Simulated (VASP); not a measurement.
Crystal: SrAsPt.

```
CELL_PARAMETERS angstrom
4.25751 0.00000 0.00000
-2.12876 3.68712 0.00000
0.00000 0.00000 9.06350
ATOMIC_POSITIONS crystal
Sr 0.00000 0.00000 0.50000
Sr 0.00000 0.00000 0.00000
As 0.33333 0.66667 0.75000
As 0.66667 0.33333 0.25000
Pt 0.33333 0.66667 0.25000
Pt 0.66667 0.33333 0.75000
```

```yaml
Program: VASP 6.6.1
Task: relaxation of cell and atoms
Functional: PBEsol
Potentials_or_basis: VASP PAW PBE potentials, release 64 (Sr_sv, As, Pt)
Cutoff: 600 eV
k_mesh: 12 × 12 × 4
Occupations: gaussian, width 0.1 eV
Spin: no spin polarisation
```

At the start: pressure -1.6 GPa; volume 23.71 Å³/atom.

Question: How do energy, volume and symmetry change on relaxing?

Answer: Over 5 steps the energy falls by 2.7 meV/atom and the volume is 23.18 Å³/atom (-2.2 %); space group P6_3/mmc (No. 194, to 0.1 Å) before and after.

Step by step:
```csv
step,energy change (eV),largest force (eV/Å),pressure (GPa),volume (Å³)
1,0.0000,0.0000,-1.56,142.28
2,-0.0048,0.0000,1.37,137.56
3,-0.0133,0.0000,0.02,139.62
4,-0.0157,0.0000,0.01,139.34
5,-0.0164,0.0000,0.01,139.10
```

Final structure:
```xyz
6
Lattice="4.2419 0.0000 0.0000 -2.1209 3.6736 0.0000 0.0000 0.0000 8.9261" Properties=species:S:1:pos:R:3 pbc="T T T"
Sr    0.0000    0.0000    4.4630
Sr    0.0000    0.0000    0.0000
As    0.0000    2.4491    6.6946
As    2.1209    1.2245    2.2315
Pt    0.0000    2.4491    2.2315
Pt    2.1209    1.2245    6.6946
```

Caveat: the PAW data sets were made with another functional, which shifts forces and pressure a little.

Cost: the PBEsol cell relaxation behind this (6 atoms in its input) took 21 min on one MPI rank of Intel Xeon 8481C. Command: `mpirun -np 1 vasp_std > vasp.out`. The host was shared with other jobs.
